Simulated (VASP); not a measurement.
# B17N15 (a cell with a defect) in VASP: a series of runs

The runs below take B17N15 (a cell with a defect) through single point, with PBE.

Everything below comes from runs of VASP 6.6.1. Logs are shortened: lines on timing, memory, paths and dates and some standing lists are left out, and cuts for length are marked.

### 1 The cell of the first run

The cell holds a defect, 32 atoms: a = 6.277 Å, b = 6.277 Å, c = 6.277 Å, α = 109.47°, β = 109.47°, γ = 109.47°.

### 2 Single point, PBE

INCAR

```
SYSTEM = B17N15
PREC = Accurate ; ENCUT = 520
EDIFF = 1E-6 ; ISMEAR = -1
SIGMA = 0.01 ; LREAL = Auto
LASPH = .TRUE. ; NELM = 120
ALGO = Normal ; ISIF = 2
LWAVE = .FALSE. ; LCHARG = .FALSE.
GGA = PE ; NBANDS = 85
GGA_COMPAT = .FALSE.
```

KPOINTS

```
Automatic mesh
0
Gamma
  1 1 1
  0.25 0.25 0.25
```

POSCAR

```
B17N15
1.0
   -3.6241103844      3.6241103844     -3.6241103844
    3.6241103844      3.6241103844      3.6241103844
    3.6241103844     -3.6241103844     -3.6241103844
B N
17 15
Direct
   -0.0013537118      0.0030933310      0.0012234078
   -0.0019565378      0.2503897090      0.7482484822
    0.0022351053      0.5048939430      0.5030062501
    0.0028340928      0.7527920773      0.2506455047
    0.2504514461      0.0004218876      0.7454740004
    0.2344959038      0.2504583761      0.4907370243
    0.2459659194      0.4977008799      0.2485407992
    0.2531099553      0.7486024329      0.0012240757
    0.5005080385     -0.0155162338      0.4907233649
    0.5003840791      0.2503256974      0.2176598882
    0.5004110724      0.5003393666     -0.0045755437
    0.5004299986      0.7480235543      0.7482609924
    0.7477599231     -0.0040911360      0.2485291400
    0.7503817055      0.2503822454     -0.0045261853
    0.7664488596      0.5163844274      0.7567025958
    0.7548980701      0.7521590674      0.5030054740
    0.5004058994      0.2504011354      0.5360775813
   -0.0084968151     -0.0023976345      0.2451269840
   -0.0009554494      0.2503848788     -0.0001690218
    0.0093681168      0.5065313663      0.7540518975
    0.0017923761      0.7517602263      0.5012138483
    0.2520013866      0.0019934705      0.0041400507
    0.2484177175      0.2503807806      0.7528620513
    0.2443000068      0.5032196150      0.4979517557
    0.2476441928      0.7414605191      0.2451275353
    0.5004161710     -0.0015987162      0.7528529690
    0.5003961194      0.4987374050      0.2525756304
    0.5004132953      0.7490123083     -0.0001474671
    0.7532425166     -0.0057728448      0.4979163009
    0.7488255631      0.2503932606      0.2525796389
    0.7524138629      0.5023758709      0.0048289095
    0.7565500221      0.7593198100      0.7540659377
```

Potentials or basis: VASP PAW PBE potentials, release 64 (B, N).

The run is started by

```
cat potpaw_PBE.64/B/POTCAR potpaw_PBE.64/N/POTCAR > POTCAR
mpirun -np 1 vasp_std > vasp.out
```

OUTCAR:

```text
SYSTEM = B17N15
   PREC = Accurate
   ENCUT = 520
   EDIFF = 1E-6
   ISMEAR = -1
   LREAL = Auto
   LASPH = .TRUE.
   NELM = 120
   ISIF = 2
   GGA = PE

 ion  position               nearest neighbor table
   1  0.999  0.003  0.001-  32 1.53  19 1.55  18 1.56  22 1.59
   2  0.998  0.250  0.748-  23 1.56  20 1.57  29 1.57  19 1.58
   3  0.002  0.505  0.503-  24 1.53  21 1.55  20 1.56  30 1.59
   4  0.003  0.753  0.251-  31 1.56  25 1.57  18 1.57  21 1.58
   5  0.250  0.000  0.745-  21 1.55  23 1.56  26 1.56  22 1.62
   6  0.234  0.250  0.491-  24 1.55  18 1.55  17 1.60  23 1.62
[... 24 lines left out ...]
  31  0.752  0.502  0.005-  11 1.56  14 1.56   4 1.56  15 1.62
  32  0.757  0.759  0.754-   1 1.53  15 1.55  16 1.56  12 1.57

  LATTYP: Found a body centered cubic cell.
 ALAT       =     7.2482207688

  Lattice vectors:

 A1 = (  -3.6241103844,   3.6241103844,  -3.6241103844)
 A2 = (   3.6241103844,   3.6241103844,   3.6241103844)
 A3 = (   3.6241103844,  -3.6241103844,  -3.6241103844)

Analysis of symmetry for initial positions (statically):
=====================================================================
 Subroutine PRICEL returns:
 Original cell was already a primitive cell.

 Routine SETGRP: Setting up the symmetry group for a
 body centered cubic supercell.

 Subroutine GETGRP returns: Found  1 space group operations
 (whereof  1 operations were pure point group operations)
 out of a pool of 48 trial point group operations.

The static configuration has the point symmetry C_1 .

Analysis of symmetry for dynamics (positions and initial velocities):
=====================================================================
 Subroutine PRICEL returns:
 Original cell was already a primitive cell.

 Routine SETGRP: Setting up the symmetry group for a
 body centered cubic supercell.

 Subroutine GETGRP returns: Found  1 space group operations
 (whereof  1 operations were pure point group operations)
 out of a pool of 48 trial point group operations.

The dynamic configuration has the point symmetry C_1 .

 Subroutine INISYM returns: Found  1 space group operations
 (whereof  1 operations are pure point group operations),
 and found     1 'primitive' translations

----------------------------------------------------------------------------------------

                                     Primitive cell

  volume of cell :     190.3988

  direct lattice vectors                    reciprocal lattice vectors
    -3.624110384  3.624110384 -3.624110384     0.000000000  0.137964893 -0.137964893
     3.624110384  3.624110384  3.624110384     0.137964893  0.137964893  0.000000000
     3.624110384 -3.624110384 -3.624110384     0.137964893  0.000000000 -0.137964893

  length of vectors
     6.277143318  6.277143318  6.277143318     0.195111822  0.195111822  0.195111822

  position of ions in fractional coordinates (direct lattice)
     0.998646288  0.003093331  0.001223408
     0.998043462  0.250389709  0.748248482
     0.002235105  0.504893943  0.503006250
     0.002834093  0.752792077  0.250645505
     0.250451446  0.000421888  0.745474000
     0.234495904  0.250458376  0.490737024
[... 24 lines left out ...]
     0.752413863  0.502375871  0.004828909
     0.756550022  0.759319810  0.754065938

  ion indices of the primitive-cell ions
   primitive index   ion index
                 1           1
                 2           2
                 3           3
                 4           4
                 5           5
                 6           6
[... 24 lines left out ...]
                31          31
                32          32

----------------------------------------------------------------------------------------

 KPOINTS: Automatic mesh

Automatic generation of k-mesh.
 Grid dimensions read from file:
 generate k-points for:    1    1    1

 Generating k-lattice:

  Cartesian coordinates                     Fractional coordinates (reciprocal lattice)
     0.000000000  0.137964893 -0.137964893     1.000000000  0.000000000  0.000000000
     0.137964893  0.137964893  0.000000000     0.000000000  1.000000000  0.000000000
     0.137964893  0.000000000 -0.137964893     0.000000000  0.000000000  1.000000000

  Length of vectors
     0.195111822  0.195111822  0.195111822

  Shift w.r.t. Gamma in fractional coordinates (k-lattice)
     0.250000000  0.250000000  0.250000000

 Subroutine IBZKPT returns following result:
 ===========================================

 Found      1 irreducible k-points:

 Following reciprocal coordinates:
            Coordinates               Weight
  0.250000  0.250000  0.250000      2.000000
   k-points           NKPTS =      1   k-points in BZ     NKDIM =      1   number of bands    NBANDS=     85
   number of dos      NEDOS =    301   number of ions     NIONS =     32
   total plane-waves  NPLWV = 110592
   dimension x,y,z NGX =    48 NGY =   48 NGZ =   48
   dimension x,y,z NGXF=    96 NGYF=   96 NGZF=   96
   ions per type =              17  15
   NGX,Y,Z   is equivalent  to a cutoff of  12.71, 12.71, 12.71 a.u.
   NGXF,Y,Z  is equivalent  to a cutoff of  25.42, 25.42, 25.42 a.u.
 SYSTEM =  B17N15
   PREC   = accura    normal or accurate (medium, high low for compatibility)
   ISTART =      0    job   : 0-new  1-cont  2-samecut
   ICHARG =      2    charge: 1-file 2-atom 10-const
   ISPIN  =      1    spin polarized calculation?
   LNONCOLLINEAR =      F non collinear calculations
   LSORBIT =      F    spin-orbit coupling
   LASPH  =      T    aspherical Exc in radial PAW
   ENCUT  =  520.0 eV  38.22 Ry    6.18 a.u.  11.67 11.67 11.67*2*pi/ulx,y,z
   NELM   =    120;   NELMIN=  2; NELMDL= -5     # of ELM steps
   EDIFF  = 0.1E-05   stopping-criterion for ELM
   LREAL  =      T    real-space projection
   EDIFFG = 0.1E-04   stopping-criterion for IOM
   NSW    =      0    number of steps for IOM
   IBRION =     -1    ionic relax: 0-MD 1-quasi-New 2-CG
   NFREE  =      0    steps in history (QN), initial steepest desc. (CG)
   ISIF   =      2    stress and relaxation
   ISYM   =      2    0-nonsym 1-usesym 2-fastsym
   POTIM  = 0.5000    time-step for ionic-motion
   TEBEG  =    0.0;   TEEND  =   0.0 temperature during run
   PSTRESS=    0.0 pullay stress
   NELECT =     126.0000    total number of electrons
   NUPDOWN=      -1.0000    fix difference up-down
   EMIN   =  10.00;   EMAX   =-10.00  energy-range for DOS
   EFERMI =   0.00;   METHOD = LEGACY
   ISMEAR =    -1;   SIGMA  =   0.01  broadening in eV -4-tet -1-fermi 0-gaus
   EFERMI_NEDOS =   21; number of points for ismear=-14 and -15
   IALGO  =     38    algorithm
   IMIX   =      4    mixing-type and parameters
     AMIX     =   0.40;   BMIX     =  1.00
     AMIX_MAG =   1.60;   BMIX_MAG =  1.00
  volume/ion in A,a.u.               =       5.95        40.15
  Fermi-wavevector in a.u.,A,eV,Ry     =   1.426626  2.695933 27.691434  2.035263
  Thomas-Fermi vector in A             =   2.546883
   LORBIT       =      0    0 simple, 1 ext, 2 COOP (PROOUT), +10 PAW based schemes
   GGA     = PE    functional components
[... 5 lines left out ...]
 non-spin polarized calculation
  energy-cutoff  :      520.00
  volume of cell :      190.40
 maximum number of plane-waves:      5072
 NGX is ok and might be reduce to    48

 number of electron     126.0000006 magnetization

 Free energy of the ion-electron system (eV)
  ---------------------------------------------------
  ext. energy  EPLUGINS =         0.00000000
  ---------------------------------------------------
  free energy    TOTEN  =      -269.15178861 eV

  energy without entropy =     -269.15178861  energy(sigma->0) =     -269.15178861

 E-fermi :   8.4615     XC(G=0): -12.7639

 val. band max:        8.2010378048   @ k =   0.2500   0.2500   0.2500
 cond. band min:       9.3405173800   @ k =   0.2500   0.2500   0.2500
 fundamental gap:      1.1394795752
 Fermi energy:         8.4614965321

 k-point     1 :       0.2500    0.2500    0.2500
  band No.  band energies     occupation
      1     -11.7192      2.00000
      2     -11.5615      2.00000
      3     -11.5613      2.00000
      4     -10.9419      2.00000
      5      -8.6062      2.00000
      6      -8.6052      2.00000
[... 67 lines left out ...]
     74      15.2682      0.00000
     75      15.2700      0.00000
 [bands above 75 left out]

------------------------ aborting loop because EDIFF is reached ----------------------------------------

  FORCE on cell =-STRESS in cart. coord.  units (eV):
  Direction    XX          YY          ZZ          XY          YZ          ZX
  --------------------------------------------------------------------------------------
  -------------------------------------------------------------------------------------
  Total       12.0428375     12.0289424     12.0299177      3.2991241     -3.3093501      3.3073889
  in kB      101.3386617    101.2217371    101.2299437     27.7616322    -27.8476822     27.8311787
  external PRESSURE =     101.2634475 kB  Pullay stress =       0.0000000 kB

 VOLUME and BASIS-vectors are now :
 -----------------------------------------------------------------------------
  energy-cutoff  :      520.00
  volume of cell :      190.40
      direct lattice vectors                 reciprocal lattice vectors
    -3.624110384  3.624110384 -3.624110384     0.000000000  0.137964893 -0.137964893
     3.624110384  3.624110384  3.624110384     0.137964893  0.137964893  0.000000000
     3.624110384 -3.624110384 -3.624110384     0.137964893  0.000000000 -0.137964893

 POSITION                                       TOTAL-FORCE (eV/Angst)
 -----------------------------------------------------------------------------------
     -3.60356      3.62598     -3.61243        -0.007463      0.015189     -0.008252
      0.00216      1.81272     -5.42131        -0.000823      0.000648     -0.002544
      3.64464      0.01494     -0.00126        -0.005877     -0.015850      0.017905
      3.62630      1.83011      1.80956        -0.001505     -0.003248      0.001984
      1.79555     -1.79249     -3.60781         0.012403     -0.006105     -0.011836
      1.83633     -0.02096     -1.72064         0.006235     -0.017869      0.018087
[... 24 lines left out ...]
     -0.88866      4.53000     -0.92367        -0.002126      0.010599      0.001557
      2.74286      2.76086     -2.72278        -0.006096     -0.012805     -0.003166
 -----------------------------------------------------------------------------------
    total drift:                                0.003662     -0.002618     -0.004646

  FREE ENERGIE OF THE ION-ELECTRON SYSTEM (eV)
  ---------------------------------------------------
  free  energy   TOTEN  =      -269.1517886096 eV

  energy  without entropy=     -269.1517886096  energy(sigma->0) =     -269.15178861
```

Wall time 47 s (1 thread of Intel Xeon (Emerald Rapids), shared host); peak memory 0.32 GiB.

Results:

| Item | Value |
| --- | --- |
| Free energy | -269.1518 eV |
| Pressure | 10.1 GPa |
| Largest force | 0.029 eV/Å |
| Band gap on the k mesh | 1.14 eV |

Forces on the atoms (eV/Å):
```
B   -0.007  0.015 -0.008
B   -0.001  0.001 -0.003
B   -0.006 -0.016  0.018
B   -0.002 -0.003  0.002
B    0.012 -0.006 -0.012
B    0.006 -0.018  0.018
B   -0.017  0.006 -0.007
B    0.009  0.018  0.007
B   -0.020 -0.020 -0.005
B    0.012 -0.002 -0.009
B    0.008 -0.013 -0.015
B    0.001  0.000  0.000
B    0.012  0.005  0.019
B    0.011 -0.008 -0.005
B    0.008  0.008 -0.001
B   -0.018 -0.013  0.006
B   -0.005  0.015 -0.002
N    0.002  0.009 -0.018
N    0.002  0.001 -0.006
N    0.002 -0.017  0.005
N   -0.002 -0.003  0.002
N   -0.016 -0.019  0.008
N   -0.006  0.010  0.013
N   -0.010  0.000 -0.015
N    0.019  0.008 -0.003
N   -0.011  0.009  0.004
N    0.015  0.019  0.013
N    0.003  0.005  0.001
N    0.021  0.001  0.009
N   -0.015  0.012 -0.015
N   -0.002  0.011  0.002
N   -0.006 -0.013 -0.003
```

Stress tensor (GPa, compression positive):
```
10.13  2.78  2.78
 2.78 10.12 -2.78
 2.78 -2.78 10.12
```

Levels at points of the mesh, in eV from the valence-band top:
```
           k point  band 60  band 61  band 62  band 63  band 64  band 65  band 66  band 67
(0.25, 0.25, 0.25)    -2.10    -2.10     0.00     0.00     1.14     5.78     6.33     6.33
```

Caveat: the k points lie up to 1.23 Å⁻¹ apart, too coarse for converged energies, forces and pressures.

### 3 Single point, PBE

INCAR

```
SYSTEM = B17N15
PREC     = Accurate       ! precision mode
ENCUT    = 520            ! plane-wave cutoff, eV
EDIFF    = 1E-6           ! SCF threshold, eV
ISMEAR   = -1             ! smearing method
SIGMA    = 0.01           ! smearing width, eV
LREAL    = Auto         
LASPH    = .True.         ! aspherical terms in the spheres
NELM     = 120            ! most SCF steps
ALGO     = Normal         ! electronic algorithm
ISIF     = 2              ! what is computed and relaxed
LWAVE    = .False.        ! write WAVECAR
LCHARG   = .True.         ! write CHGCAR
GGA      = PE             ! functional
LELF     = .True.         ! ELF
LVHAR    = .True.       
NBANDS   = 85             ! bands
NELECT   = 125.0        
GGA_COMPAT= .False.
```

KPOINTS is that of step 2.

POSCAR

```
B17N15
1.0
   -3.6241103844      3.6241103844     -3.6241103844
    3.6241103844      3.6241103844      3.6241103844
    3.6241103844     -3.6241103844     -3.6241103844
B N
17 15
Direct
    0.0017440472      0.0013343013      0.0034354470
    0.0011581150      0.2523800791      0.7542356491
   -0.0010864101      0.4999077153      0.5020145364
   -0.0005293650      0.7515438898      0.2533730837
    0.2467580013     -0.0011922693      0.7469338001
    0.2251773807      0.2383274186      0.4935332147
    0.2485818772      0.4947765380      0.2504497372
    0.2549298473      0.7510973244      0.0007722970
    0.5002755497     -0.0387588999      0.5001210975
    0.5003900989      0.2441208298      0.2256438516
    0.5002875338      0.4980455051     -0.0040426298
    0.5002703420      0.7443983029      0.7510588254
    0.7456678122     -0.0035450662      0.2461289809
    0.7538635143      0.2523221249      0.0004592405
    0.7755367502      0.5135039373      0.7686451497
    0.7520083529      0.7465125822      0.5021369812
    0.5001511221      0.2880806655      0.5116064658
   -0.0106037735     -0.0056187055      0.2465876253
    0.0010019050      0.2508271448      0.0020616304
    0.0111945457      0.5052729404      0.7574660777
   -0.0004156913      0.7501171925      0.5013619219
    0.2492683544     -0.0024964717     -0.0025565304
    0.2458309934      0.2478397537      0.7529068978
    0.2478142655      0.5021597439      0.5002829782
    0.2517723262      0.7533250209      0.2522742513
    0.5002771587      0.0025721614      0.7497716872
    0.5002956786      0.5006524220      0.2518200152
    0.5002965971      0.7492960678      0.0001652013
    0.7487884180      0.0018316441      0.5007681863
    0.7513612525      0.2485224782      0.2484278834
    0.7547087204      0.5022385910      0.0072732272
    0.7527200851      0.7545552858      0.7526790153
```

Potentials or basis: VASP PAW PBE potentials, release 64 (B, N).

The run is started by

```
cat potpaw_PBE.64/B/POTCAR potpaw_PBE.64/N/POTCAR > POTCAR
mpirun -np 1 vasp_std > vasp.out
```

It took 66 s on 1 thread of Intel Xeon (Emerald Rapids), shared host; peak memory 0.32 GiB.

It converged, with:

```
Free energy   : -277.3265 eV
Largest force : 0.021 eV/Å
```

Forces on the atoms (eV/Å):
```
B    0.002 -0.001 -0.005
B   -0.008 -0.007  0.009
B   -0.001 -0.006  0.007
B   -0.003  0.005 -0.003
B   -0.004  0.003 -0.006
B    0.008 -0.005  0.000
B    0.006  0.009  0.006
B    0.013 -0.001 -0.005
B    0.010  0.011  0.005
B    0.011 -0.010 -0.011
B    0.002 -0.002 -0.001
B    0.007  0.007  0.005
B    0.012 -0.002 -0.004
B   -0.002 -0.010  0.005
B    0.006 -0.010  0.008
B    0.004  0.006  0.009
B   -0.015  0.013 -0.007
N   -0.010  0.005 -0.001
N   -0.004 -0.002 -0.002
N   -0.007 -0.004  0.005
N   -0.003  0.000 -0.001
N   -0.003 -0.007  0.003
N   -0.002  0.005 -0.002
N   -0.005  0.002 -0.005
N   -0.010 -0.007  0.013
N    0.009 -0.007 -0.011
N    0.000  0.006  0.004
N   -0.004 -0.003 -0.001
N   -0.006  0.012 -0.010
N    0.000  0.005 -0.006
N   -0.003  0.000  0.006
N   -0.001 -0.004 -0.004
```

Levels at points of the mesh, in eV from the Fermi level:
| k point | band 59 | band 60 | band 61 | band 62 | band 63 | band 64 | band 65 | band 66 |
| --- | --- | --- | --- | --- | --- | --- | --- | --- |
| (0.25, 0.25, 0.25) | -2.18 | -2.12 | -2.03 | -0.40 | 0.00 | 1.02 | 5.67 | 6.37 |

Caveat: the k points lie up to 1.23 Å⁻¹ apart, too coarse for converged energies and pressures of a metal; the cell carries a net charge on a neutralising background, which shifts energy and pressure; the cell is charged against a uniform background, so pressure and absolute levels hang on convention; an odd number of electrons without spin polarisation forces a metal; a magnetic or distorted state may lie lower.

(Part 1 of 2 ends here.)
